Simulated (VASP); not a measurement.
# Cr (Fd-3m) in VASP: a series of runs

Runs on Cr. Level: BLYP. Tasks: single point.

Everything below comes from runs of VASP 6.6.1. Logs are shortened: lines on timing, memory, paths and dates and some standing lists are left out, and cuts for length are marked.

## Step 1: The cell of the first run

It takes space group Fd-3m (No. 227, cubic). The conventional cell has a = 5.177 Å, b = 5.177 Å, c = 5.177 Å, α = 90.00°, β = 90.00°, γ = 90.00°. Within 3.0 Å of Cr (site symmetry -43m) lie 4 Cr at 2.24 Å.

## Step 2: Single point, BLYP

Input file INCAR:

```
SYSTEM = Cr
  PREC = Accurate
  ENCUT = 520
  EDIFF = 1E-6
  ISMEAR = -1
  SIGMA = 0.1
  LREAL = .FALSE.
  LASPH = .TRUE.
  NELM = 80
  ALGO = Normal
  ISIF = 2
  LWAVE = .FALSE.
  LCHARG = .FALSE.
  GGA = B5
  ALDAX = 1.0
  AGGAX = 1.0
  AGGAC = 1.0
  ALDAC = 0.0
  NBANDS = 19
```

Input file KPOINTS:

```
regular mesh
0
G
  11 11 11
  0 0 0
```

Input file POSCAR:

```
Cr
1.0
    0.0000000000      2.5885396673      2.5885396673
    2.5885396673      0.0000000000      2.5885396673
    2.5885396673      2.5885396673      0.0000000000
Cr
2
Direct
    0.1250000000      0.1250000000      0.1250000000
    0.8750000000      0.8750000000      0.8750000000
```

Potentials or basis: VASP PAW PBE potentials, release 64 (Cr_pv).

Started as:

```
$ cat potpaw_PBE.64/Cr_pv/POTCAR > POTCAR
$ mpirun -np 1 vasp_std > vasp.out
```

OUTCAR:

```text
SYSTEM = Cr
   PREC = Accurate
   ENCUT = 520
   EDIFF = 1E-6
   ISMEAR = -1
   LREAL = .FALSE.
   LASPH = .TRUE.
   NELM = 80
   ISIF = 2
   GGA = B5

 ion  position               nearest neighbor table
   1  0.125  0.125  0.125-   2 2.24   2 2.24   2 2.24   2 2.24
   2  0.875  0.875  0.875-   1 2.24   1 2.24   1 2.24   1 2.24

  LATTYP: Found a face centered cubic cell.
 ALAT       =     5.1770793346

  Lattice vectors:

 A1 = (   0.0000000000,   2.5885396673,   2.5885396673)
 A2 = (   2.5885396673,   0.0000000000,   2.5885396673)
 A3 = (   2.5885396673,   2.5885396673,   0.0000000000)

Analysis of symmetry for initial positions (statically):
=====================================================================
 Subroutine PRICEL returns:
 Original cell was already a primitive cell.

 Routine SETGRP: Setting up the symmetry group for a
 face centered cubic supercell.

 Subroutine GETGRP returns: Found 48 space group operations
 (whereof 12 operations were pure point group operations)
 out of a pool of 48 trial point group operations.

The static configuration has the point symmetry D_3d.
 The point group associated with its full space group is O_h .

Analysis of symmetry for dynamics (positions and initial velocities):
=====================================================================
 Subroutine PRICEL returns:
 Original cell was already a primitive cell.

 Routine SETGRP: Setting up the symmetry group for a
 face centered cubic supercell.

 Subroutine GETGRP returns: Found 48 space group operations
 (whereof 12 operations were pure point group operations)
 out of a pool of 48 trial point group operations.

The dynamic configuration has the point symmetry D_3d.
 The point group associated with its full space group is O_h .

 Subroutine INISYM returns: Found 48 space group operations
 (whereof 12 operations are pure point group operations),
 and found     1 'primitive' translations

----------------------------------------------------------------------------------------

                                     Primitive cell

  volume of cell :      34.6892

  direct lattice vectors                    reciprocal lattice vectors
     0.000000000  2.588539667  2.588539667    -0.193159103  0.193159103  0.193159103
     2.588539667  0.000000000  2.588539667     0.193159103 -0.193159103  0.193159103
[... 75 lines left out ...]
 SYSTEM =  Cr
   PREC   = accura    normal or accurate (medium, high low for compatibility)
   ISTART =      0    job   : 0-new  1-cont  2-samecut
   ICHARG =      2    charge: 1-file 2-atom 10-const
   ISPIN  =      1    spin polarized calculation?
   LNONCOLLINEAR =      F non collinear calculations
   LSORBIT =      F    spin-orbit coupling
   LASPH  =      T    aspherical Exc in radial PAW
   ENCUT  =  520.0 eV  38.22 Ry    6.18 a.u.   6.81  6.81  6.81*2*pi/ulx,y,z
   NELM   =     80;   NELMIN=  2; NELMDL= -5     # of ELM steps
   EDIFF  = 0.1E-05   stopping-criterion for ELM
   LREAL  =      F    real-space projection
   EDIFFG = 0.1E-04   stopping-criterion for IOM
   NSW    =      0    number of steps for IOM
   IBRION =     -1    ionic relax: 0-MD 1-quasi-New 2-CG
   NFREE  =      0    steps in history (QN), initial steepest desc. (CG)
   ISIF   =      2    stress and relaxation
   ISYM   =      2    0-nonsym 1-usesym 2-fastsym
   POTIM  = 0.5000    time-step for ionic-motion
   TEBEG  =    0.0;   TEEND  =   0.0 temperature during run
   PSTRESS=    0.0 pullay stress
   NELECT =      24.0000    total number of electrons
   NUPDOWN=      -1.0000    fix difference up-down
   EMIN   =  10.00;   EMAX   =-10.00  energy-range for DOS
   EFERMI =   0.00;   METHOD = LEGACY
   ISMEAR =    -1;   SIGMA  =   0.10  broadening in eV -4-tet -1-fermi 0-gaus
   EFERMI_NEDOS =   21; number of points for ismear=-14 and -15
   IALGO  =     38    algorithm
   IMIX   =      4    mixing-type and parameters
     AMIX     =   0.40;   BMIX     =  1.00
     AMIX_MAG =   1.60;   BMIX_MAG =  1.00
  volume/ion in A,a.u.               =      17.34       117.05
  Fermi-wavevector in a.u.,A,eV,Ry     =   1.447928  2.736188 28.524569  2.096497
  Thomas-Fermi vector in A             =   2.565827
   LORBIT       =      0    0 simple, 1 ext, 2 COOP (PROOUT), +10 PAW based schemes
   GGA     = B5    functional components
   LHFCALC =     F    Hartree Fock is set to
   AEXX    =    0.0000 exact exchange contribution
   IVDW    =     0    specifies the selected vdW correction
   LEPSILON=     F    determine dielectric tensor
   LRPA    =     F    only Hartree local field effects (RPA)
 non-spin polarized calculation
  energy-cutoff  :      520.00
  volume of cell :       34.69
 maximum number of plane-waves:       950
   NGX = 13   NGY = 13   NGZ = 13

 number of electron      23.9999977 magnetization

 Free energy of the ion-electron system (eV)
  ---------------------------------------------------
  ext. energy  EPLUGINS =         0.00000000
  ---------------------------------------------------
  free energy    TOTEN  =       -13.25900317 eV

  energy without entropy =      -13.12047322  energy(sigma->0) =      -13.18973820

 E-fermi :   6.2749     XC(G=0): -10.4729

 val. band max:        6.2638279998   @ k =  -0.3636   0.4545   0.0909
 cond. band min:       6.2757014155   @ k =  -0.1818   0.2727   0.0909
 fundamental gap:      0.0118734157
 Fermi energy:         6.2749097581

 k-point     1 :       0.0000    0.0000    0.0000
  band No.  band energies     occupation
      1     -36.2121      2.00000
      2     -36.2121      2.00000
      3     -36.2121      2.00000
      4     -35.4987      2.00000
      5     -35.4987      2.00000
      6     -35.4987      2.00000
[... 505 lines left out ...]
      6     -35.3972      2.00000
[... 11 lines left out ...]
     18      14.0187      0.00000
     19      14.1774      0.00000

 [... further k-points ...]
[... 5 lines left out ...]
  --------------------------------------------------------------------------------------
  -------------------------------------------------------------------------------------
  Total        0.0402337      0.0402337      0.0402337     -0.0000000      0.0000000     -0.0000000
  in kB        1.8582565      1.8582565      1.8582565     -0.0000000      0.0000000     -0.0000000
  external PRESSURE =       1.8582565 kB  Pullay stress =       0.0000000 kB

 VOLUME and BASIS-vectors are now :
 -----------------------------------------------------------------------------
  energy-cutoff  :      520.00
  volume of cell :       34.69
      direct lattice vectors                 reciprocal lattice vectors
     0.000000000  2.588539667  2.588539667    -0.193159103  0.193159103  0.193159103
     2.588539667  0.000000000  2.588539667     0.193159103 -0.193159103  0.193159103
     2.588539667  2.588539667  0.000000000     0.193159103  0.193159103 -0.193159103

 POSITION                                       TOTAL-FORCE (eV/Angst)
 -----------------------------------------------------------------------------------
      0.64713      0.64713      0.64713         0.000000      0.000000      0.000000
      4.52994      4.52994      4.52994        -0.000000     -0.000000     -0.000000
 -----------------------------------------------------------------------------------
    total drift:                                0.000000     -0.000000     -0.000000

  FREE ENERGIE OF THE ION-ELECTRON SYSTEM (eV)
  ---------------------------------------------------
  free  energy   TOTEN  =       -13.2590031673 eV

  energy  without entropy=      -13.1204732231  energy(sigma->0) =      -13.18973820
```

Wall time 19 s (1 thread of Intel Xeon 6975P-C (Granite Rapids), shared host); peak memory 0.16 GiB.

What came out:

* Free energy: -13.2590 eV
* Pressure: 0.2 GPa
* Band gap on the k mesh: zero (band 12 reaches 6.59 eV, above the bottom of band 13 at 6.07 eV)

Caveat: the PAW data sets were made with another functional, which shifts forces and pressure a little; the run has no spin polarisation. Spin polarisation is off, so any magnetic state and its effect on volume and gap are missing.

## Step 3: Single point, BLYP (volume scaled by 0.88)

Input file INCAR:

```
SYSTEM = Cr
PREC = Accurate
ENCUT = 520
EDIFF = 1E-6
ISMEAR = -1
SIGMA = 0.1
LREAL = .False.
LASPH = .True.
NELM = 60
ALGO = Normal
ISIF = 2
LWAVE = .False.
LCHARG = .True.
GGA = B5
ALDAX = 1.0
AGGAX = 1.0
AGGAC = 1.0
ALDAC = 0.0
LELF = .True.
LVHAR = .True.
NBANDS = 19
```

Input file KPOINTS:

```
regular mesh
0
Gamma
  12 12 12
  0 0 0
```

Input file POSCAR:

```
Cr
1.0
    0.0000000000      2.4805560725      2.4805560725
    2.4805560725      0.0000000000      2.4805560725
    2.4805560725      2.4805560725      0.0000000000
Cr
2
Direct
    0.1250000000      0.1250000000      0.1250000000
    0.8750000000      0.8750000000      0.8750000000
```

Potentials or basis: VASP PAW PBE potentials, release 64 (Cr_pv).

Started as:

```
$ cat potpaw_PBE.64/Cr_pv/POTCAR > POTCAR
$ mpirun -np 1 vasp_std > vasp.out
```

OUTCAR:

```text
SYSTEM = Cr
   PREC = Accurate
   ENCUT = 520
   EDIFF = 1E-6
   ISMEAR = -1
   LREAL = .False.
   LASPH = .True.
   NELM = 60
   ISIF = 2
   GGA = B5

 ion  position               nearest neighbor table
   1  0.125  0.125  0.125-   2 2.15   2 2.15   2 2.15   2 2.15
   2  0.875  0.875  0.875-   1 2.15   1 2.15   1 2.15   1 2.15

  LATTYP: Found a face centered cubic cell.
 ALAT       =     4.9611121450

  Lattice vectors:

 A1 = (   0.0000000000,   2.4805560725,   2.4805560725)
 A2 = (   2.4805560725,   0.0000000000,   2.4805560725)
 A3 = (   2.4805560725,   2.4805560725,   0.0000000000)

Analysis of symmetry for initial positions (statically):
=====================================================================
 Subroutine PRICEL returns:
 Original cell was already a primitive cell.

 Routine SETGRP: Setting up the symmetry group for a
 face centered cubic supercell.

 Subroutine GETGRP returns: Found 48 space group operations
 (whereof 12 operations were pure point group operations)
 out of a pool of 48 trial point group operations.

The static configuration has the point symmetry D_3d.
[... 154 lines left out ...]

 Free energy of the ion-electron system (eV)
  ---------------------------------------------------
  ext. energy  EPLUGINS =         0.00000000
  ---------------------------------------------------
  free energy    TOTEN  =       -13.07216236 eV

  energy without entropy =      -12.95399983  energy(sigma->0) =      -13.01308110

 E-fermi :   7.6587     XC(G=0): -11.1079

 val. band max:        7.6571249000   @ k =  -0.3333   0.5000   0.1667
 cond. band min:       7.6607200598   @ k =   0.4167   0.1667   0.0833
 fundamental gap:      0.0035951597
 Fermi energy:         7.6587194128

 k-point     1 :       0.0000    0.0000    0.0000
  band No.  band energies     occupation
      1     -34.9688      2.00000
      2     -34.9688      2.00000
      3     -34.9688      2.00000
      4     -33.9808      2.00000
      5     -33.9808      2.00000
      6     -33.9808      2.00000
[... 505 lines left out ...]
      6     -33.7672      2.00000
[... 11 lines left out ...]
     18      12.0339      0.00000
     19      15.7475      0.00000

 [... further k-points ...]
[... 5 lines left out ...]
  --------------------------------------------------------------------------------------
  -------------------------------------------------------------------------------------
  Total        2.9751955      2.9751955      2.9751955     -0.0000000      0.0000000      0.0000000
  in kB      156.1525012    156.1525012    156.1525012     -0.0000000      0.0000000      0.0000000
  external PRESSURE =     156.1525012 kB  Pullay stress =       0.0000000 kB

 VOLUME and BASIS-vectors are now :
 -----------------------------------------------------------------------------
  energy-cutoff  :      520.00
  volume of cell :       30.53
      direct lattice vectors                 reciprocal lattice vectors
     0.000000000  2.480556073  2.480556073    -0.201567707  0.201567707  0.201567707
     2.480556073  0.000000000  2.480556073     0.201567707 -0.201567707  0.201567707
     2.480556073  2.480556073  0.000000000     0.201567707  0.201567707 -0.201567707

 POSITION                                       TOTAL-FORCE (eV/Angst)
 -----------------------------------------------------------------------------------
      0.62014      0.62014      0.62014         0.000000     -0.000000      0.000000
      4.34097      4.34097      4.34097        -0.000000      0.000000     -0.000000
 -----------------------------------------------------------------------------------
    total drift:                                0.000000     -0.000000     -0.000000

  FREE ENERGIE OF THE ION-ELECTRON SYSTEM (eV)
  ---------------------------------------------------
  free  energy   TOTEN  =       -13.0721623643 eV

  energy  without entropy=      -12.9539998265  energy(sigma->0) =      -13.01308110
```

stdout:

```text
POSCAR found type information on POSCAR Cr
 POSCAR found :  1 types and       2 ions
 scaLAPACK will be used
 -----------------------------------------------------------------------------
|                                                                             |
|                                                                             |
|     You enforced a specific xc type in the INCAR file but a different       |
|     I HOPE YOU KNOW WHAT YOU ARE DOING!                                     |
|                                                                             |
 -----------------------------------------------------------------------------

 LDA part: xc-table for (Slater(with rela. corr.)+VWN5), standard interpolation
 POSCAR, INCAR and KPOINTS ok, starting setup
 FFT: planning ... GRIDC
 FFT: planning ... GRID_SOFT
 FFT: planning ... GRID
 WAVECAR not read
 entering main loop
```

Run time: 21 s. Hardware: 1 thread of Intel Xeon 6975P-C (Granite Rapids), shared host; peak memory 0.17 GiB.

Results:

```yaml
Free_energy: -13.0722 eV
Pressure: 15.6 GPa
Band_gap_on_the_k_mesh: zero (band 12 reaches 7.96 eV, above the bottom of band 13 at 7.42 eV)
```

Levels at points of the mesh, in eV from the Fermi level:
| k point | band 10 | band 11 | band 12 | band 13 | band 14 | band 15 |
| --- | --- | --- | --- | --- | --- | --- |
| (0.00, 0.00, 0.00) | -1.20 | -1.20 | -1.20 | 1.08 | 1.08 | 1.08 |
| (0.50, 0.00, 0.00) | -1.69 | -1.27 | -1.27 | 0.14 | 1.95 | 1.95 |
| (0.50, 0.50, 0.00) | -1.18 | 0.08 | 0.08 | 0.72 | 0.72 | 3.18 |

Caveat: the PAW data sets were made with another functional, which shifts forces and pressure a little; the run has no spin polarisation.

## Step 4: Single point, BLYP (volume scaled by 0.92)

Input file INCAR:

```
SYSTEM = Cr
PREC = Accurate ; ENCUT = 520
EDIFF = 1E-6 ; ISMEAR = -1
SIGMA = 0.1 ; LREAL = .False.
LASPH = .True. ; NELM = 60
ALGO = Normal ; ISIF = 2
LWAVE = .False. ; LCHARG = .False.
GGA = B5 ; ALDAX = 1.0
AGGAX = 1.0 ; AGGAC = 1.0
ALDAC = 0.0 ; NBANDS = 19
```

Input file KPOINTS:

```
Automatic mesh
0
Gamma
  12 12 12
  0 0 0
```

Input file POSCAR:

```
Cr
1.0
    0.0000000000      2.5175847566      2.5175847566
    2.5175847566      0.0000000000      2.5175847566
    2.5175847566      2.5175847566      0.0000000000
Cr
2
Direct
    0.1250000000      0.1250000000      0.1250000000
    0.8750000000      0.8750000000      0.8750000000
```

Started as:

```
$ cat potpaw_PBE.64/Cr_pv/POTCAR > POTCAR
$ mpirun -np 1 vasp_std > vasp.out
```

Wall time 22 s (1 thread of Intel Xeon 6975P-C (Granite Rapids), shared host); peak memory 0.17 GiB.

Results (log left out):

```
Free energy            : -13.1801 eV
Pressure               : 9.4 GPa
Band gap on the k mesh : zero (band 12 reaches 7.43 eV, above the bottom of band 13 at 6.95 eV)
```

Levels at points of the mesh, in eV from the Fermi level:
| k point | band 10 | band 11 | band 12 | band 13 | band 14 | band 15 |
| --- | --- | --- | --- | --- | --- | --- |
| (0.00, 0.00, 0.00) | -1.13 | -1.13 | -1.13 | 1.05 | 1.05 | 1.05 |
| (0.50, 0.00, 0.00) | -1.55 | -1.18 | -1.18 | 0.09 | 1.87 | 1.87 |
| (0.50, 0.50, 0.00) | -1.09 | -0.01 | -0.01 | 0.73 | 0.73 | 3.04 |

Caveat: the PAW data sets were made with another functional, which shifts forces and pressure a little; the run has no spin polarisation.

## Step 5: Overview

```csv
cell,k mesh,gap on the mesh (eV),pressure (GPa)
"a = 3.661 Å, angles 60.0°, 2 atoms",11 × 11 × 11,none,0.2
"a = 3.508 Å, angles 60.0°, 2 atoms",12 × 12 × 12,none,15.6
"a = 3.560 Å, angles 60.0°, 2 atoms",12 × 12 × 12,none,9.4
```

Alike in all rows: task single point; level BLYP; potentials or basis VASP PAW PBE potentials, release 64 (Cr_pv); no spin polarisation; cutoff (eV) 520; smearing fermi-dirac 0.1 eV.

Caveats: the PAW data sets were made with another functional, which shifts forces and pressure a little; the run has no spin polarisation.

Total energies depend on the potentials used, so only differences within one code and one set of settings carry meaning.
